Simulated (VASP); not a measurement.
Au, 1 atom in the cell. The structure is cubic, space group Fm-3m (No. 225). Conventional cell: a = 4.212 Å, b = 4.212 Å, c = 4.212 Å, α = 90.00°, β = 90.00°, γ = 90.00°. Au (site symmetry m-3m) has 12 Au at 2.98 Å within 3.9 Å. 

```yaml
Program: VASP 6.6.1
Task: single point
Functional: RPBE
Potentials_or_basis: VASP PAW PBE potentials, release 64 (Au)
Cutoff: 500 eV
k_mesh: 8 × 8 × 8
Occupations: gaussian, width 0.1 eV
Spin: no spin polarisation
Dipole_correction: no
Further_INCAR_settings: ALGO = Normal; EDIFF = 1e-06; NBANDS = 12
```

Potentials or basis: VASP PAW PBE potentials, release 64 (Au).

The run is started by

```console
$ cat potpaw_PBE.64/Au/POTCAR > POTCAR
$ mpirun -np 1 vasp_std > vasp.out
```

Hardware: 1 thread of Intel(R) Xeon(R) Processor (Emerald Rapids), with other jobs on the host.

Q: Estimate the wall time of this run.

A: Run time: 5.2 s on 1 thread of Intel(R) Xeon(R) Processor (Emerald Rapids), with other jobs on the host, peak memory 0.14 GiB. Counts: scf iterations 11, k points 29.
